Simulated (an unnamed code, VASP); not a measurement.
**One calculation of C, two programs**

```
C
1.0
     1.23250    0.71158    3.36139
    -1.23250    0.71158    3.36139
     0.00000   -1.42317    3.36139
C
2
Direct
  0.17362 0.17362 0.15254
  0.82638 0.82638 0.84746
```

Change from the starting cell: mode 4 frozen in at +0.000 Å and mode 6 at +0.030 Å (largest displacements).

Alike in both runs: task single point; functional PBE; dispersion D3(BJ); k mesh 15 × 15 × 15; occupations gaussian, width 0.05 eV; no spin polarisation.

```csv
,VASP,unnamed code
version,VASP 6.6.1,unnamed code
potentials or method,"VASP PAW PBE potentials, release 64 (C)","scalar-relativistic, plane waves, PAW"
plane-wave cutoff (eV),520,520
valence electrons in the cell,8,8
```

The unnamed code gave:

```
gap on the k mesh at the Fermi level (eV)                     : 0.14
least direct gap on the mesh (eV)                             : 0.14
pressure (GPa)                                                : 1.6
traceless stress, the component that is largest in VASP (GPa) : 6.39
rms of the force components (eV/Å)                            : 1.719
```

What did VASP give for the same quantities?

gap on the k mesh at the Fermi level (eV): 0.14; least direct gap on the mesh (eV): 0.14; pressure (GPa): 2.0; traceless stress, the component that is largest in VASP (GPa): 6.76; rms of the force components (eV/Å): 1.722.

Atom by atom the forces differ by 0.003 eV/Å (rms over components).

Cost of the runs:

- unnamed code: 4.7 s of wall time on 1 thread of an AMD EPYC 9R45 (Zen 5), started by `dft run input.yaml --threads 1 --pin off --max-ram 2048MiB --backend cpu --events-out ev --progress --plain --runs-dir out`.

Each run was timed once on a shared host, so it is rough. A run may also have computed things that aren't shown. The unnamed code was a development build.
